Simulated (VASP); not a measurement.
# ZnS (F-43m) in VASP: a series of runs, part 2 of 3

VASP 6.6.1. Earlier steps stand in the parts before.

## (3) Single point, PBE (21.98 Å³/atom)

This run uses another cell than the first one, of 21.98 Å³/atom.

INCAR reads:

```
SYSTEM = ZnS
ALGO     = Normal         ! electronic algorithm
EDIFF    = 1E-6           ! SCF threshold, eV
ENCUT    = 500            ! plane-wave cutoff, eV
GGA      = PE             ! functional
GGA_COMPAT= .False.      
ISIF     = 2              ! what is computed and relaxed
ISMEAR   = 0              ! smearing method
LASPH    = .True.         ! aspherical terms in the spheres
LCHARG   = .False.        ! write CHGCAR
LREAL    = .False.        ! projectors in reciprocal space
LWAVE    = .False.        ! write WAVECAR
NBANDS   = 16             ! bands
NELM     = 120            ! most SCF steps
PREC     = Accurate       ! precision mode
SIGMA    = 0.02           ! smearing width, eV
```

KPOINTS reads:

```
k-points
0
Gamma
  8 8 8
  0 0 0
```

POSCAR reads:

```
ZnS
1.0
    0.0000000000      2.8012102530      2.8012102530
    2.8012102530      0.0000000000      2.8012102530
    2.8012102530      2.8012102530      0.0000000000
Zn S
1 1
Direct
    0.2500000000      0.2500000000      0.2500000000
    0.0000000000      0.0000000000      0.0000000000
```

Potentials or basis: VASP PAW PBE potentials, release 64 (Zn, S).

Command:

```console
> cat potpaw_PBE.64/Zn/POTCAR potpaw_PBE.64/S/POTCAR > POTCAR
> mpirun -np 1 vasp_std > vasp.out
```

OUTCAR:

```text
SYSTEM = ZnS
   EDIFF = 1E-6
   ENCUT = 500
   GGA = PE
   ISIF = 2
   ISMEAR = 0
   LASPH = .True.
   LREAL = .False.
   NELM = 120
   PREC = Accurate

 ion  position               nearest neighbor table
   1  0.250  0.250  0.250-   2 2.43   2 2.43   2 2.43   2 2.43
   2  0.000  0.000  0.000-   1 2.43   1 2.43   1 2.43   1 2.43

  LATTYP: Found a face centered cubic cell.
 ALAT       =     5.6024205060

  Lattice vectors:

 A1 = (   0.0000000000,   2.8012102530,   2.8012102530)
 A2 = (   2.8012102530,   0.0000000000,   2.8012102530)
 A3 = (   2.8012102530,   2.8012102530,   0.0000000000)

Analysis of symmetry for initial positions (statically):
=====================================================================
 Subroutine PRICEL returns:
 Original cell was already a primitive cell.

 Routine SETGRP: Setting up the symmetry group for a
 face centered cubic supercell.

 Subroutine GETGRP returns: Found 24 space group operations
 (whereof 24 operations were pure point group operations)
 out of a pool of 48 trial point group operations.

The static configuration has the point symmetry T_d .

Analysis of symmetry for dynamics (positions and initial velocities):
=====================================================================
 Subroutine PRICEL returns:
 Original cell was already a primitive cell.

 Routine SETGRP: Setting up the symmetry group for a
 face centered cubic supercell.

 Subroutine GETGRP returns: Found 24 space group operations
 (whereof 24 operations were pure point group operations)
 out of a pool of 48 trial point group operations.

The dynamic configuration has the point symmetry T_d .

 Subroutine INISYM returns: Found 24 space group operations
 (whereof 24 operations are pure point group operations),
 and found     1 'primitive' translations

----------------------------------------------------------------------------------------

                                     Primitive cell

  volume of cell :      43.9610

  direct lattice vectors                    reciprocal lattice vectors
     0.000000000  2.801210253  2.801210253    -0.178494277  0.178494277  0.178494277
     2.801210253  0.000000000  2.801210253     0.178494277 -0.178494277  0.178494277
     2.801210253  2.801210253  0.000000000     0.178494277  0.178494277 -0.178494277

  length of vectors
     3.961509531  3.961509531  3.961509531     0.309161157  0.309161157  0.309161157

  position of ions in fractional coordinates (direct lattice)
     0.250000000  0.250000000  0.250000000
     0.000000000  0.000000000  0.000000000

  ion indices of the primitive-cell ions
   primitive index   ion index
                 1           1
                 2           2

----------------------------------------------------------------------------------------

 KPOINTS: k-points

Automatic generation of k-mesh.
 Grid dimensions read from file:
 generate k-points for:    8    8    8

 Generating k-lattice:

  Cartesian coordinates                     Fractional coordinates (reciprocal lattice)
    -0.022311785  0.022311785  0.022311785     0.125000000  0.000000000  0.000000000
     0.022311785 -0.022311785  0.022311785     0.000000000  0.125000000  0.000000000
     0.022311785  0.022311785 -0.022311785     0.000000000  0.000000000  0.125000000

  Length of vectors
     0.038645145  0.038645145  0.038645145

  Shift w.r.t. Gamma in fractional coordinates (k-lattice)
     0.000000000  0.000000000  0.000000000

 Subroutine IBZKPT returns following result:
 ===========================================

 Found     29 irreducible k-points:

 Following reciprocal coordinates:
            Coordinates               Weight
  0.000000  0.000000  0.000000      1.000000
  0.125000  0.000000  0.000000      8.000000
  0.250000  0.000000  0.000000      8.000000
  0.375000  0.000000  0.000000      8.000000
  0.500000  0.000000  0.000000      4.000000
  0.125000  0.125000  0.000000      6.000000
[... 16 lines left out ...]
  0.500000  0.250000  0.125000     48.000000
 -0.375000  0.250000  0.125000     24.000000
 [... further k-points ...]
   k-points           NKPTS =     29   k-points in BZ     NKDIM =     29   number of bands    NBANDS=     16
   number of dos      NEDOS =    301   number of ions     NIONS =      2
   total plane-waves  NPLWV =  27000
   dimension x,y,z NGX =    30 NGY =   30 NGZ =   30
   dimension x,y,z NGXF=    60 NGYF=   60 NGZF=   60
   ions per type =               1   1
   NGX,Y,Z   is equivalent  to a cutoff of  12.59, 12.59, 12.59 a.u.
   NGXF,Y,Z  is equivalent  to a cutoff of  25.18, 25.18, 25.18 a.u.
 SYSTEM =  ZnS
   PREC   = accura    normal or accurate (medium, high low for compatibility)
   ISTART =      0    job   : 0-new  1-cont  2-samecut
   ICHARG =      2    charge: 1-file 2-atom 10-const
   ISPIN  =      1    spin polarized calculation?
   LNONCOLLINEAR =      F non collinear calculations
   LSORBIT =      F    spin-orbit coupling
   LASPH  =      T    aspherical Exc in radial PAW
   ENCUT  =  500.0 eV  36.75 Ry    6.06 a.u.   7.22  7.22  7.22*2*pi/ulx,y,z
   NELM   =    120;   NELMIN=  2; NELMDL= -5     # of ELM steps
   EDIFF  = 0.1E-05   stopping-criterion for ELM
   LREAL  =      F    real-space projection
   EDIFFG = 0.1E-04   stopping-criterion for IOM
   NSW    =      0    number of steps for IOM
   IBRION =     -1    ionic relax: 0-MD 1-quasi-New 2-CG
   NFREE  =      0    steps in history (QN), initial steepest desc. (CG)
   ISIF   =      2    stress and relaxation
   ISYM   =      2    0-nonsym 1-usesym 2-fastsym
   POTIM  = 0.5000    time-step for ionic-motion
   TEBEG  =    0.0;   TEEND  =   0.0 temperature during run
   PSTRESS=    0.0 pullay stress
   NELECT =      18.0000    total number of electrons
   NUPDOWN=      -1.0000    fix difference up-down
   EMIN   =  10.00;   EMAX   =-10.00  energy-range for DOS
   EFERMI =   0.00;   METHOD = LEGACY
   ISMEAR =     0;   SIGMA  =   0.02  broadening in eV -4-tet -1-fermi 0-gaus
   EFERMI_NEDOS =   21; number of points for ismear=-14 and -15
   IALGO  =     38    algorithm
   IMIX   =      4    mixing-type and parameters
     AMIX     =   0.40;   BMIX     =  1.00
     AMIX_MAG =   1.60;   BMIX_MAG =  1.00
  volume/ion in A,a.u.               =      21.98       148.33
  Fermi-wavevector in a.u.,A,eV,Ry     =   1.215654  2.297253 20.106887  1.477814
  Thomas-Fermi vector in A             =   2.351034
   LORBIT       =      0    0 simple, 1 ext, 2 COOP (PROOUT), +10 PAW based schemes
   GGA     = PE    functional components
   LHFCALC =     F    Hartree Fock is set to
   AEXX    =    0.0000 exact exchange contribution
   IVDW    =     0    specifies the selected vdW correction
   LEPSILON=     F    determine dielectric tensor
   LRPA    =     F    only Hartree local field effects (RPA)
 non-spin polarized calculation
 Gauss-broadening in eV      SIGMA  =   0.02
  energy-cutoff  :      500.00
  volume of cell :       43.96
 maximum number of plane-waves:      1139
 NGX is ok and might be reduce to    30

 number of electron      17.9999989 magnetization

 Free energy of the ion-electron system (eV)
  ---------------------------------------------------
  ext. energy  EPLUGINS =         0.00000000
  ---------------------------------------------------
  free energy    TOTEN  =        -6.79487530 eV

  energy without entropy =       -6.79487530  energy(sigma->0) =       -6.79487530

 E-fermi :   1.2670     XC(G=0):  -9.1304

 val. band max:        1.1624981624   @ k =   0.0000   0.0000   0.0000
 cond. band min:       2.8166911573   @ k =   0.0000   0.0000   0.0000
 fundamental gap:      1.6541929949
 Fermi energy:         1.2669958314

 k-point     1 :       0.0000    0.0000    0.0000
  band No.  band energies     occupation
      1     -11.2844      2.00000
      2      -4.8117      2.00000
      3      -4.8117      2.00000
      4      -4.8117      2.00000
      5      -4.4327      2.00000
      6      -4.4327      2.00000
[... 8 lines left out ...]
     15      12.7858      0.00000
     16      12.7858      0.00000
[... 419 lines left out ...]
 k-point    24 :      -0.3750    0.2500    0.1250
  band No.  band energies     occupation
      1     -10.4209      2.00000
      2      -4.7020      2.00000
      3      -4.6651      2.00000
      4      -4.4621      2.00000
      5      -4.4212      2.00000
      6      -4.2164      2.00000
[... 8 lines left out ...]
     15      14.2023      0.00000
     16      14.9347      0.00000

 [... further k-points ...]

------------------------ aborting loop because EDIFF is reached ----------------------------------------

  FORCE on cell =-STRESS in cart. coord.  units (eV):
  Direction    XX          YY          ZZ          XY          YZ          ZX
  --------------------------------------------------------------------------------------
  -------------------------------------------------------------------------------------
  Total       -1.3318648     -1.3318648     -1.3318648      0.0000000      0.0000000      0.0000000
  in kB      -48.5404296    -48.5404296    -48.5404296      0.0000000      0.0000000      0.0000000
  external PRESSURE =     -48.5404296 kB  Pullay stress =       0.0000000 kB

 VOLUME and BASIS-vectors are now :
 -----------------------------------------------------------------------------
  energy-cutoff  :      500.00
  volume of cell :       43.96
      direct lattice vectors                 reciprocal lattice vectors
     0.000000000  2.801210253  2.801210253    -0.178494277  0.178494277  0.178494277
     2.801210253  0.000000000  2.801210253     0.178494277 -0.178494277  0.178494277
     2.801210253  2.801210253  0.000000000     0.178494277  0.178494277 -0.178494277

 POSITION                                       TOTAL-FORCE (eV/Angst)
 -----------------------------------------------------------------------------------
      1.40061      1.40061      1.40061        -0.000000     -0.000000     -0.000000
      0.00000      0.00000      0.00000         0.000000      0.000000      0.000000
 -----------------------------------------------------------------------------------
    total drift:                                0.000000      0.000000     -0.000000

  FREE ENERGIE OF THE ION-ELECTRON SYSTEM (eV)
  ---------------------------------------------------
  free  energy   TOTEN  =        -6.7948752975 eV

  energy  without entropy=       -6.7948752975  energy(sigma->0) =       -6.79487530
```

Wall time 14 s (1 thread of Intel Xeon 8481C, shared host); peak memory 0.17 GiB.

Results:

```yaml
Free_energy: -6.7949 eV
Pressure: -4.9 GPa
Band_gap_on_the_k_mesh: 1.65 eV
```

Caveat: the cell stands under tension. PBE gaps usually lie below the measured ones, often by a third to a half.

(Continued in part 3 of 3.)
